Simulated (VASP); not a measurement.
# ZrS (I4/mmm) in VASP: single point with r2SCAN

Aim: the single point of ZrS with r2SCAN.

All numbers are computed with VASP 6.6.1; they aren't measurements. Logs are shortened: lines on timing, memory, paths and dates and some standing lists are left out, and cuts for length are marked.

### Step 1. The cell of the first run

The structure is tetragonal, space group I4/mmm (No. 139). Conventional cell: a = 3.695 Å, b = 3.695 Å, c = 5.382 Å, α = 90.00°, β = 90.00°, γ = 90.00°. Zr (site symmetry 4/mmm) has 6 S at 2.61 to 2.69 Å within 3.4 Å. S (site symmetry 4/mmm) has 6 Zr at 2.61 to 2.69 Å within 3.4 Å.

### Step 2. Single point, r2SCAN (strain along c alone, the other axes held: +3.0 %)

File POSCAR:

```
ZrS
1.0
    2.6124645028      2.6124645028      0.0000000000
   -2.6124645028      2.6124645028      0.0000000000
    0.0000000000      0.0000000000      5.3816768757
Zr S
2 2
Direct
    0.0000000000      0.0000000000      0.0000000000
    0.5000000000      0.5000000000      0.5000000000
    0.5000000000      0.5000000000      0.0000000000
    0.0000000000      0.0000000000      0.5000000000
```

File INCAR.step1:

```
ALGO = Normal ; EDIFF = 1E-4
ENCUT = 520 ; GGA = PE
ISMEAR = 0 ; LASPH = True
LCHARG = False ; LREAL = False
LWAVE = True ; NBANDS = 26
NELM = 60 ; PREC = Accurate
SIGMA = 0.1
```

File INCAR.step2:

```
ALGO = Normal ; EDIFF = 1E-6
ENCUT = 520 ; ISIF = 2
ISMEAR = 0 ; ISTART = 1
LASPH = True ; LCHARG = False
LMIXTAU = True ; LREAL = False
LWAVE = False ; METAGGA = R2SCAN
NBANDS = 26 ; NELM = 60
PREC = Accurate ; SIGMA = 0.1
```

File KPOINTS:

```
k-points
0
Gamma
  14 14 10
```

Potentials or basis: VASP PAW PBE potentials, release 64 (Zr_sv, S).

Launch:

```bash
$ cat potpaw_PBE.64/Zr_sv/POTCAR potpaw_PBE.64/S/POTCAR > POTCAR
$ cp INCAR.step1 INCAR
$ mpirun -np 1 vasp_std > vasp.out
$ cp INCAR.step2 INCAR
$ mpirun -np 1 vasp_std > vasp.out
```

OUTCAR:

```text
EDIFF = 1E-6
   ENCUT = 520
   ISIF = 2
   ISMEAR = 0
   ISTART = 1
   LASPH = True
   LREAL = False
   METAGGA = R2SCAN
   NELM = 60
   PREC = Accurate

 ion  position               nearest neighbor table
   1  0.000  0.000  0.000-   3 2.61   3 2.61   3 2.61   3 2.61   4 2.69   4 2.69   2 3.75   2 3.75
                             2 3.75   2 3.75   2 3.75   2 3.75   2 3.75   2 3.75
   2  0.500  0.500  0.500-   4 2.61   4 2.61   4 2.61   4 2.61   3 2.69   3 2.69   1 3.75   1 3.75
                             1 3.75   1 3.75   1 3.75   1 3.75   1 3.75   1 3.75
   3  0.500  0.500  0.000-   1 2.61   1 2.61   1 2.61   1 2.61   2 2.69   2 2.69
   4  0.000  0.000  0.500-   2 2.61   2 2.61   2 2.61   2 2.61   1 2.69   1 2.69

  LATTYP: Found a simple tetragonal cell.
 ALAT       =     3.6945827311
 C/A-ratio  =     1.4566399692

  Lattice vectors:

 A1 = (   2.6124645028,   2.6124645028,   0.0000000000)
 A2 = (  -2.6124645028,   2.6124645028,   0.0000000000)
 A3 = (   0.0000000000,   0.0000000000,   5.3816768757)

Analysis of symmetry for initial positions (statically):
=====================================================================
 Subroutine PRICEL returns following result:

  LATTYP: Found a body centered tetragonal cell.
 ALAT       =     3.6945827311
 C/A-ratio  =     1.4566399692

  Lattice vectors:

 A1 = (   2.6124645028,   0.0000000000,  -2.6908384378)
 A2 = (  -2.6124645028,   0.0000000000,  -2.6908384379)
 A3 = (   0.0000000000,   2.6124645028,   2.6908384379)

   2 primitive cells build up your supercell.

 Routine SETGRP: Setting up the symmetry group for a
 simple tetragonal supercell.

 Subroutine GETGRP returns: Found 16 space group operations
 (whereof 16 operations were pure point group operations)
 out of a pool of 16 trial point group operations.

The static configuration has the point symmetry D_4h.

Analysis of symmetry for dynamics (positions and initial velocities):
=====================================================================
 Subroutine PRICEL returns following result:

  LATTYP: Found a body centered tetragonal cell.
 ALAT       =     3.6945827311
 C/A-ratio  =     1.4566399692

  Lattice vectors:

 A1 = (   2.6124645028,   0.0000000000,  -2.6908384378)
 A2 = (  -2.6124645028,   0.0000000000,  -2.6908384379)
 A3 = (   0.0000000000,   2.6124645028,   2.6908384379)

   2 primitive cells build up your supercell.

 Routine SETGRP: Setting up the symmetry group for a
 simple tetragonal supercell.

 Subroutine GETGRP returns: Found 16 space group operations
 (whereof 16 operations were pure point group operations)
 out of a pool of 16 trial point group operations.

The dynamic configuration has the point symmetry D_4h.

 Subroutine INISYM returns: Found 16 space group operations
 (whereof 16 operations are pure point group operations),
 and found     2 'primitive' translations

----------------------------------------------------------------------------------------

                                     Primitive cell

  volume of cell :      36.7298

  direct lattice vectors                    reciprocal lattice vectors
     2.612464503  0.000000000 -2.690838438     0.191390160  0.191390160 -0.185815690
    -2.612464503  0.000000000 -2.690838438    -0.191390160  0.191390160 -0.185815690
     0.000000000  2.612464503  2.690838438     0.000000000  0.382780321  0.000000000

  length of vectors
     3.750410948  3.750410948  3.750410948     0.328310611  0.328310611  0.382780321

  position of ions in fractional coordinates (direct lattice)
     0.000000000  0.000000000  0.000000000
     0.500000000  0.500000000  0.000000000

  ion indices of the primitive-cell ions
   primitive index   ion index
                 1           1
                 2           4

----------------------------------------------------------------------------------------

 KPOINTS: k-points

Automatic generation of k-mesh.
 Grid dimensions read from file:
 generate k-points for:   14   14   10

 Generating k-lattice:

  Cartesian coordinates                     Fractional coordinates (reciprocal lattice)
     0.013670726  0.013670726  0.000000000     0.071428571  0.000000000  0.000000000
    -0.013670726  0.013670726  0.000000000     0.000000000  0.071428571  0.000000000
     0.000000000  0.000000000  0.018581569     0.000000000  0.000000000  0.100000000

  Length of vectors
     0.019333326  0.019333326  0.018581569

  Shift w.r.t. Gamma in fractional coordinates (k-lattice)
     0.000000000  0.000000000  0.000000000

 Subroutine IBZKPT returns following result:
 ===========================================

 Found    216 irreducible k-points:

 Following reciprocal coordinates:
            Coordinates               Weight
  0.000000  0.000000  0.000000      1.000000
  0.071429  0.000000  0.000000      4.000000
  0.142857  0.000000  0.000000      4.000000
  0.214286  0.000000  0.000000      4.000000
  0.285714  0.000000  0.000000      4.000000
  0.357143  0.000000  0.000000      4.000000
[... 16 lines left out ...]
  0.285714  0.214286  0.000000      8.000000
  0.357143  0.214286  0.000000      8.000000
 [... further k-points ...]
   k-points           NKPTS =    216   k-points in BZ     NKDIM =    216   number of bands    NBANDS=     26
   number of dos      NEDOS =    301   number of ions     NIONS =      4
   total plane-waves  NPLWV =  31360
   dimension x,y,z NGX =    28 NGY =   28 NGZ =   40
   dimension x,y,z NGXF=    56 NGYF=   56 NGZF=   80
   ions per type =               2   2
   NGX,Y,Z   is equivalent  to a cutoff of  12.60, 12.60, 12.36 a.u.
   NGXF,Y,Z  is equivalent  to a cutoff of  25.20, 25.20, 24.71 a.u.
 SYSTEM =  unknown system
   PREC   = accura    normal or accurate (medium, high low for compatibility)
   ISTART =      1    job   : 0-new  1-cont  2-samecut
   ICHARG =      0    charge: 1-file 2-atom 10-const
   ISPIN  =      1    spin polarized calculation?
   LNONCOLLINEAR =      F non collinear calculations
   LSORBIT =      F    spin-orbit coupling
   LASPH  =      T    aspherical Exc in radial PAW
   ENCUT  =  520.0 eV  38.22 Ry    6.18 a.u.   6.87  6.87 10.01*2*pi/ulx,y,z
   NELM   =     60;   NELMIN=  2; NELMDL=  0     # of ELM steps
   EDIFF  = 0.1E-05   stopping-criterion for ELM
   LREAL  =      F    real-space projection
   EDIFFG = 0.1E-04   stopping-criterion for IOM
   NSW    =      0    number of steps for IOM
   IBRION =     -1    ionic relax: 0-MD 1-quasi-New 2-CG
   NFREE  =      0    steps in history (QN), initial steepest desc. (CG)
   ISIF   =      2    stress and relaxation
   ISYM   =      2    0-nonsym 1-usesym 2-fastsym
   POTIM  = 0.5000    time-step for ionic-motion
   TEBEG  =    0.0;   TEEND  =   0.0 temperature during run
   PSTRESS=    0.0 pullay stress
   NELECT =      36.0000    total number of electrons
   NUPDOWN=      -1.0000    fix difference up-down
   EMIN   =  10.00;   EMAX   =-10.00  energy-range for DOS
   EFERMI =   0.00;   METHOD = LEGACY
   ISMEAR =     0;   SIGMA  =   0.10  broadening in eV -4-tet -1-fermi 0-gaus
   EFERMI_NEDOS =   21; number of points for ismear=-14 and -15
   IALGO  =     38    algorithm
   IMIX   =      4    mixing-type and parameters
     AMIX     =   0.40;   BMIX     =  1.00
     AMIX_MAG =   1.60;   BMIX_MAG =  1.00
  volume/ion in A,a.u.               =      18.36       123.93
  Fermi-wavevector in a.u.,A,eV,Ry     =   1.290703  2.439074 22.666126  1.665913
  Thomas-Fermi vector in A             =   2.422518
   LORBIT       =      0    0 simple, 1 ext, 2 COOP (PROOUT), +10 PAW based schemes
   METAGGA = R2SCAN    functional components
   LHFCALC =     F    Hartree Fock is set to
   AEXX    =    0.0000 exact exchange contribution
   IVDW    =     0    specifies the selected vdW correction
   LEPSILON=     F    determine dielectric tensor
   LRPA    =     F    only Hartree local field effects (RPA)
 non-spin polarized calculation
 Gauss-broadening in eV      SIGMA  =   0.10
  energy-cutoff  :      520.00
  volume of cell :       73.46
 maximum number of plane-waves:      2016
 NGX is ok and might be reduce to    28

 number of electron      36.0000004 magnetization

 Free energy of the ion-electron system (eV)
  ---------------------------------------------------
  ext. energy  EPLUGINS =         0.00000000
  ---------------------------------------------------
  free energy    TOTEN  =       -67.71475426 eV

  energy without entropy =      -67.70107258  energy(sigma->0) =      -67.70791342

 E-fermi :  10.7543     XC(G=0): -11.8800

 val. band max:       10.7445789162   @ k =   0.2857   0.0714   0.3000
 cond. band min:      10.7546412925   @ k =   0.3571   0.0714   0.0000
 fundamental gap:      0.0100623763
 Fermi energy:        10.7543318071

 k-point     1 :       0.0000    0.0000    0.0000
  band No.  band energies     occupation
      1     -41.1589      2.00000
      2     -41.1282      2.00000
      3     -18.6825      2.00000
      4     -18.5380      2.00000
      5     -18.5380      2.00000
      6     -18.4443      2.00000
[... 18 lines left out ...]
     25      13.0782      0.00000
     26      13.0782      0.00000

 k-point     2 :       0.0714    0.0000    0.0000
  band No.  band energies     occupation
      1     -41.1580      2.00000
      2     -41.1281      2.00000
      3     -18.6786      2.00000
      4     -18.5472      2.00000
      5     -18.5356      2.00000
      6     -18.4562      2.00000
[... 18 lines left out ...]
     25      13.0614      0.00000
     26      13.2127      0.00000

 k-point     3 :       0.1429    0.0000    0.0000
  band No.  band energies     occupation
      1     -41.1555      2.00000
      2     -41.1278      2.00000
      3     -18.6674      2.00000
      4     -18.5727      2.00000
      5     -18.5286      2.00000
      6     -18.4893      2.00000
[... 572 lines left out ...]
 k-point    23 :       0.2857    0.2143    0.0000
  band No.  band energies     occupation
      1     -41.1413      2.00000
      2     -41.1263      2.00000
      3     -18.6329      2.00000
      4     -18.6038      2.00000
      5     -18.6037      2.00000
      6     -18.5601      2.00000
[... 18 lines left out ...]
     25      13.0195      0.00000
     26      13.1733      0.00000

 k-point    24 :       0.3571    0.2143    0.0000
  band No.  band energies     occupation
      1     -41.1371      2.00000
      2     -41.1266      2.00000
      3     -18.6636      2.00000
      4     -18.6427      2.00000
      5     -18.5821      2.00000
      6     -18.5458      2.00000
[... 18 lines left out ...]
     25      13.3551      0.00000
     26      13.7028      0.00000

 [... further k-points ...]

------------------------ aborting loop because EDIFF is reached ----------------------------------------

  FORCE on cell =-STRESS in cart. coord.  units (eV):
  Direction    XX          YY          ZZ          XY          YZ          ZX
  --------------------------------------------------------------------------------------
  -------------------------------------------------------------------------------------
  Total       -0.6989224     -0.6989224     -3.6232204      0.0000000      0.0000000      0.0000000
  in kB      -15.2437262    -15.2437262    -79.0236211      0.0000000      0.0000000      0.0000000
  external PRESSURE =     -36.5036912 kB  Pullay stress =       0.0000000 kB

 VOLUME and BASIS-vectors are now :
 -----------------------------------------------------------------------------
  energy-cutoff  :      520.00
  volume of cell :       73.46
      direct lattice vectors                 reciprocal lattice vectors
     2.612464503  2.612464503  0.000000000     0.191390160  0.191390160  0.000000000
    -2.612464503  2.612464503  0.000000000    -0.191390160  0.191390160  0.000000000
     0.000000000  0.000000000  5.381676876     0.000000000  0.000000000  0.185815690

 POSITION                                       TOTAL-FORCE (eV/Angst)
 -----------------------------------------------------------------------------------
      0.00000      0.00000      0.00000        -0.000000     -0.000000      0.000000
      0.00000      2.61246      2.69084         0.000000     -0.000000     -0.000000
      0.00000      2.61246      0.00000        -0.000000      0.000000      0.000000
      0.00000      0.00000      2.69084        -0.000000      0.000000      0.000000
 -----------------------------------------------------------------------------------
    total drift:                               -0.000000      0.000000      0.000000

  FREE ENERGIE OF THE ION-ELECTRON SYSTEM (eV)
  ---------------------------------------------------
  free  energy   TOTEN  =       -67.7147542611 eV

  energy  without entropy=      -67.7010725812  energy(sigma->0) =      -67.70791342
```

It took 17 min on 1 thread of Intel Xeon 6975P-C (Granite Rapids), shared host; peak memory 0.43 GiB.

What came out:

| Quantity | Value |
| --- | --- |
| Free energy | -67.7148 eV |
| Pressure | -3.7 GPa |
| Band gap on the k mesh | zero (bands 18 and 19 overlap by 2.69 eV) |

Caveat: the cell differs from its parent crystal (strain along c alone, the other axes held: +3.0 %); the stress differs along the axes, from -8 to -2 GPa; the PAW data sets were made with another functional, which shifts forces and pressure a little.
